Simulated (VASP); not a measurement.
# AcTe (R-3m) in VASP: a series of runs, part 2 of 2

VASP 6.6.1. The steps go on from the part before.

## 6. Relaxation of shape and atoms at fixed volume, PBEsol (37.39 Å³/atom)

This run uses another cell than the first one, of 37.39 Å³/atom.

Contents of INCAR:

```
ALGO = Normal
EDIFF = 1E-6
EDIFFG = -0.01
ENCUT = 600
GGA = PS
IBRION = 2
ISIF = 4
ISMEAR = 0
LASPH = True
LCHARG = False
LREAL = False
LWAVE = False
NELM = 100
NSW = 60
PREC = Accurate
SIGMA = 0.05
```

Contents of KPOINTS:

```
k-points
0
Gamma
  8 8 8
```

Contents of POSCAR:

```
AcTe
1.0
    2.3648431750      1.3653428437      3.8601771752
   -2.3648431750      1.3653428437      3.8601771752
    0.0000000000     -2.7306856873      3.8601771752
Ac Te
1 1
Direct
    0.5000000000      0.5000000000      0.5000000000
    0.0000000000      0.0000000000      0.0000000000
```

Potentials or basis: VASP PAW PBE potentials, release 64 (Ac, Te).

Launch:

```sh
$ cat potpaw_PBE.64/Ac/POTCAR potpaw_PBE.64/Te/POTCAR > POTCAR
$ mpirun -np 1 vasp_std > vasp.out
```

OUTCAR:

```text
EDIFF = 1E-6
   EDIFFG = -0.01
   ENCUT = 600
   GGA = PS
   IBRION = 2
   ISIF = 4
   ISMEAR = 0
   LASPH = True
   LREAL = False
   NELM = 100
   NSW = 60
   PREC = Accurate

 ion  position               nearest neighbor table
   1  0.500  0.500  0.500-   2 3.34   2 3.34   2 3.34   2 3.34   2 3.34   2 3.34
   2  0.000  0.000  0.000-   1 3.34   1 3.34   1 3.34   1 3.34   1 3.34   1 3.34

  LATTYP: Found a trigonal (rhomboedric) cell.
 ALAT       =     4.7283836717
 COS(alpha) =     0.4997244602

  Lattice vectors:

 A1 = (   2.3648431750,   1.3653428437,   3.8601771752)
 A2 = (  -2.3648431750,   1.3653428437,   3.8601771752)
 A3 = (   0.0000000000,  -2.7306856873,   3.8601771752)

Analysis of symmetry for initial positions (statically):
=====================================================================
 Subroutine PRICEL returns:
 Original cell was already a primitive cell.

 Routine SETGRP: Setting up the symmetry group for a
 trigonal (rhombohedral) supercell.

 Subroutine GETGRP returns: Found 12 space group operations
 (whereof 12 operations were pure point group operations)
 out of a pool of 12 trial point group operations.

The static configuration has the point symmetry D_3d.

Analysis of symmetry for dynamics (positions and initial velocities):
=====================================================================
 Subroutine PRICEL returns:
 Original cell was already a primitive cell.

 Routine SETGRP: Setting up the symmetry group for a
 trigonal (rhombohedral) supercell.

 Subroutine GETGRP returns: Found 12 space group operations
 (whereof 12 operations were pure point group operations)
 out of a pool of 12 trial point group operations.

The dynamic configuration has the point symmetry D_3d.

 Subroutine INISYM returns: Found 12 space group operations
 (whereof 12 operations are pure point group operations),
 and found     1 'primitive' translations

----------------------------------------------------------------------------------------

                                     Primitive cell

  volume of cell :      74.7829

  direct lattice vectors                    reciprocal lattice vectors
     2.364843175  1.365342844  3.860177175     0.211430511  0.122069462  0.086351822
    -2.364843175  1.365342844  3.860177175    -0.211430511  0.122069462  0.086351822
     0.000000000 -2.730685687  3.860177175     0.000000000 -0.244138924  0.086351822

  length of vectors
     4.728383672  4.728383672  4.728383672     0.258960328  0.258960328  0.258960328

  position of ions in fractional coordinates (direct lattice)
     0.500000000  0.500000000  0.500000000
     0.000000000  0.000000000  0.000000000

  ion indices of the primitive-cell ions
   primitive index   ion index
                 1           1
                 2           2

----------------------------------------------------------------------------------------

 KPOINTS: k-points

Automatic generation of k-mesh.
 Grid dimensions read from file:
 generate k-points for:    8    8    8

 Generating k-lattice:

  Cartesian coordinates                     Fractional coordinates (reciprocal lattice)
     0.026428814  0.015258683  0.010793978     0.125000000  0.000000000 -0.000000000
[... 39 lines left out ...]
  0.375000  0.125000  0.125000      6.000000
 [... further k-points ...]
   k-points           NKPTS =     65   k-points in BZ     NKDIM =     65   number of bands    NBANDS=     12
   number of dos      NEDOS =    301   number of ions     NIONS =      2
   total plane-waves  NPLWV =  64000
   dimension x,y,z NGX =    40 NGY =   40 NGZ =   40
   dimension x,y,z NGXF=    80 NGYF=   80 NGZF=   80
   ions per type =               1   1
   NGX,Y,Z   is equivalent  to a cutoff of  14.06, 14.06, 14.06 a.u.
   NGXF,Y,Z  is equivalent  to a cutoff of  28.13, 28.13, 28.13 a.u.
 SYSTEM =  unknown system
   PREC   = accura    normal or accurate (medium, high low for compatibility)
   ISTART =      0    job   : 0-new  1-cont  2-samecut
   ICHARG =      2    charge: 1-file 2-atom 10-const
   ISPIN  =      1    spin polarized calculation?
   LNONCOLLINEAR =      F non collinear calculations
   LSORBIT =      F    spin-orbit coupling
   LASPH  =      T    aspherical Exc in radial PAW
   ENCUT  =  600.0 eV  44.10 Ry    6.64 a.u.   9.44  9.44  9.44*2*pi/ulx,y,z
   NELM   =    100;   NELMIN=  2; NELMDL= -5     # of ELM steps
   EDIFF  = 0.1E-05   stopping-criterion for ELM
   LREAL  =      F    real-space projection
   EDIFFG = -.1E-01   stopping-criterion for IOM
   NSW    =     60    number of steps for IOM
   IBRION =      2    ionic relax: 0-MD 1-quasi-New 2-CG
   NFREE  =      1    steps in history (QN), initial steepest desc. (CG)
   ISIF   =      4    stress and relaxation
   ISYM   =      2    0-nonsym 1-usesym 2-fastsym
   POTIM  = 0.5000    time-step for ionic-motion
   TEBEG  =    0.0;   TEEND  =   0.0 temperature during run
   PSTRESS=    0.0 pullay stress
   NELECT =      17.0000    total number of electrons
   NUPDOWN=      -1.0000    fix difference up-down
   EMIN   =  10.00;   EMAX   =-10.00  energy-range for DOS
[... 5 lines left out ...]
     AMIX     =   0.40;   BMIX     =  1.00
     AMIX_MAG =   1.60;   BMIX_MAG =  1.00
  volume/ion in A,a.u.               =      37.39       252.33
  Fermi-wavevector in a.u.,A,eV,Ry     =   0.999134  1.888089 13.582264  0.998268
  Thomas-Fermi vector in A             =   2.131404
   LORBIT       =      0    0 simple, 1 ext, 2 COOP (PROOUT), +10 PAW based schemes
   GGA     = PS    functional components
   LHFCALC =     F    Hartree Fock is set to
   AEXX    =    0.0000 exact exchange contribution
   IVDW    =     0    specifies the selected vdW correction
   LEPSILON=     F    determine dielectric tensor
   LRPA    =     F    only Hartree local field effects (RPA)
 conjugate gradient relaxation of ions
 non-spin polarized calculation
 Gauss-broadening in eV      SIGMA  =   0.05
  energy-cutoff  :      600.00
  volume of cell :       74.78
 maximum number of plane-waves:      2533
 NGX is ok and might be reduce to    40
   NGX = 19   NGY = 19   NGZ = 19

 number of electron      17.0000000 magnetization

 Free energy of the ion-electron system (eV)
  ---------------------------------------------------
  ext. energy  EPLUGINS =         0.00000000
  ---------------------------------------------------
  free energy    TOTEN  =       -11.02363377 eV

  energy without entropy =      -11.02192969  energy(sigma->0) =      -11.02278173

 E-fermi :   7.1696     XC(G=0):  -9.5399

 val. band max:        7.1529688524   @ k =  -0.2500   0.1250   0.1250
 cond. band min:       7.1918714270   @ k =   0.1250   0.0000   0.0000
 fundamental gap:      0.0389025746
 Fermi energy:         7.1695762818

 k-point     1 :       0.0000    0.0000    0.0000
  band No.  band energies     occupation
      1     -29.0192      2.00000
      2      -8.6850      2.00000
      3      -8.6850      2.00000
      4      -8.6846      2.00000
      5      -5.2338      2.00000
      6       4.5749      2.00000
      7       4.5749      2.00000
      8       4.5762      2.00000
      9       7.2041      0.32907
     10       7.2041      0.32907
     11       7.2075      0.28298
     12       7.4240      0.00000
[... 331 lines left out ...]
 k-point    24 :       0.3750    0.1250    0.1250
  band No.  band energies     occupation
      1     -29.0114      2.00000
      2      -9.0724      2.00000
      3      -8.7528      2.00000
      4      -8.6868      2.00000
      5      -4.4748      2.00000
      6       2.4480      2.00000
      7       3.4199      2.00000
      8       3.8608      2.00000
      9       7.4936      0.00000
     10       7.9995      0.00000
     11       8.8952      0.00000
     12       9.0067      0.00000

 [... further k-points ...]

------------------------ aborting loop because EDIFF is reached ----------------------------------------

  FORCE on cell =-STRESS in cart. coord.  units (eV):
  Direction    XX          YY          ZZ          XY          YZ          ZX
  --------------------------------------------------------------------------------------
  -------------------------------------------------------------------------------------
  Total       -0.9721461     -0.9721461     -0.9689100      0.0000000     -0.0000000      0.0000000
  in kB      -20.8276160    -20.8276160    -20.7582856      0.0000000     -0.0000000      0.0000000
  external PRESSURE =     -20.8045059 kB  Pullay stress =       0.0000000 kB

 VOLUME and BASIS-vectors are now :
 -----------------------------------------------------------------------------
  energy-cutoff  :      600.00
  volume of cell :       74.78
      direct lattice vectors                 reciprocal lattice vectors
     2.364843175  1.365342844  3.860177175     0.211430511  0.122069462  0.086351822
    -2.364843175  1.365342844  3.860177175    -0.211430511  0.122069462  0.086351822
     0.000000000 -2.730685687  3.860177175     0.000000000 -0.244138924  0.086351822

 POSITION                                       TOTAL-FORCE (eV/Angst)
 -----------------------------------------------------------------------------------
      0.00000      0.00000      5.79027         0.000000     -0.000000      0.000000
      0.00000      0.00000      0.00000        -0.000000      0.000000      0.000000
 -----------------------------------------------------------------------------------
    total drift:                               -0.000000      0.000000     -0.000000

  FREE ENERGIE OF THE ION-ELECTRON SYSTEM (eV)
  ---------------------------------------------------
  free  energy   TOTEN  =       -11.0236337689 eV

  energy  without entropy=      -11.0219296900  energy(sigma->0) =      -11.02278173

 reached required accuracy - stopping structural energy minimisation
```

CONTCAR:

```text
AcTe
   1.00000000000000
     2.3648431749999999    1.3653428436999999    3.8601771752000000
    -2.3648431749999999    1.3653428436999999    3.8601771752000000
     0.0000000000000000   -2.7306856872999998    3.8601771752000000
  Ac              Te
     1     1
Direct
     0.5000000000000000    0.5000000000000000    0.5000000000000000
     0.0000000000000000    0.0000000000000000    0.0000000000000000

  0.00000000E+00  0.00000000E+00  0.00000000E+00
  0.00000000E+00  0.00000000E+00  0.00000000E+00
```

It took 74 s on 1 thread of Intel Xeon Platinum 8488C (Sapphire Rapids), shared host; peak memory 0.32 GiB.

Results:

```
Free energy             : -11.0236 eV
Pressure after relaxing : -2.1 GPa
Band gap on the k mesh  : zero (an odd number of electrons rules out a gap without spin polarisation)
```

Final structure:
```
Ac Te
1.0
     2.36484    1.36534    3.86018
    -2.36484    1.36534    3.86018
     0.00000   -2.73069    3.86018
Ac Te
1 1
Cartesian
  0.0000 0.0000 5.7903
  0.0000 0.0000 0.0000
```

Caveat: the PAW data sets were made with another functional, which shifts forces and pressure a little; spin-orbit coupling is left out, which moves the levels of the heavy elements; an odd number of electrons without spin polarisation forces a metal; a magnetic or distorted state may lie lower.

## 7. The runs side by side

| task | cell | cutoff (eV) | gap on the mesh (eV) | pressure (GPa) |
| --- | --- | --- | --- | --- |
| single point | a = 4.666 Å, angles 60.0°, 2 atoms | 520 | none | 0.1 |
| relaxation of shape and atoms at fixed volume | relaxed from a = 4.649 Å, angles 60.5°, 2 atoms | 600 | none | 0.1 |
| single point | a = 4.667 Å, angles 60.0°, 2 atoms | 520 | none | 0.0 |
| single point | a = 4.728 Å, angles 60.0°, 2 atoms | 520 | none | -2.1 |
| relaxation of shape and atoms at fixed volume | relaxed from a = 4.728 Å, angles 60.0°, 2 atoms | 600 | none | -2.1 |

Alike in all rows: level PBEsol; potentials or basis VASP PAW PBE potentials, release 64 (Ac, Te); no spin polarisation; k mesh 8 × 8 × 8; smearing gaussian 0.05 eV.

Caveats: the PAW data sets were made with another functional, which shifts forces and pressure a little; spin-orbit coupling is left out, which moves the levels of the heavy elements; an odd number of electrons without spin polarisation forces a metal; a magnetic or distorted state may lie lower.

Total energies depend on the potentials used, so only differences within one code and one set of settings carry meaning.

The gap in the log of VASP goes by the Fermi energy; the results here count the filled bands.